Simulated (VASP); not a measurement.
Here is a VASP 6.6.1 calculation.

The input POSCAR:

```
Al
1.0
    0.0000000000      1.9927332396      1.9927332396
    1.9927332396      0.0000000000      1.9927332396
    1.9927332396      1.9927332396      0.0000000000
Al
1
Direct
    0.0000000000      0.0000000000      0.0000000000
```

INCAR.step1

```
SYSTEM = Al
PREC     = Accurate       ! precision mode
ENCUT    = 550            ! plane-wave cutoff, eV
ISMEAR   = -1             ! smearing method
SIGMA    = 0.05           ! smearing width, eV
LREAL    = .False.        ! projectors in reciprocal space
LASPH    = .True.         ! aspherical terms in the spheres
NELM     = 120            ! most SCF steps
NBANDS   = 8              ! bands
GGA      = PE             ! functional
ALGO     = Normal         ! electronic algorithm
EDIFF    = 1E-5           ! SCF threshold, eV
LWAVE    = .True.         ! write WAVECAR
LCHARG   = .False.        ! write CHGCAR
GGA_COMPAT= .False.
```

INCAR.step2

```
SYSTEM = Al
PREC     = Accurate       ! precision mode
ENCUT    = 550            ! plane-wave cutoff, eV
EDIFF    = 1E-6           ! SCF threshold, eV
ISMEAR   = -1             ! smearing method
SIGMA    = 0.05           ! smearing width, eV
LREAL    = .False.        ! projectors in reciprocal space
LASPH    = .True.         ! aspherical terms in the spheres
NELM     = 120            ! most SCF steps
ALGO     = Normal         ! electronic algorithm
ISIF     = 2              ! what is computed and relaxed
LWAVE    = .False.        ! write WAVECAR
LCHARG   = .True.         ! write CHGCAR
METAGGA  = R2SCAN         ! meta-GGA
LMIXTAU  = .True.       
LELF     = .True.         ! ELF
LVHAR    = .True.       
NBANDS   = 8              ! bands
ISTART   = 1            
GGA_COMPAT= .False.
```

The input KPOINTS:

```
regular mesh
0
Gamma
  17 17 17
  0 0 0
```

Potentials or basis: VASP PAW PBE potentials, release 64 (Al).

Command:

```console
$ cat potpaw_PBE.64/Al/POTCAR > POTCAR
$ cp INCAR.step1 INCAR
$ mpirun -np 1 vasp_std > vasp.out
$ cp INCAR.step2 INCAR
$ mpirun -np 1 vasp_std > vasp.out
```

**Question.** Predict the pressure.

**Answer.** 0.3 GPa.

**Question.** What does it give for the band gap on the k mesh?

**Answer.** Zero (an odd number of electrons rules out a gap without spin polarisation).

Caveat: the PAW data sets were made with another functional, which shifts forces and pressure a little.

The r2SCAN single point behind this needed 50 s of wall time on one MPI rank of Intel Xeon (Emerald Rapids). The host was shared with other jobs, which can slow a run.
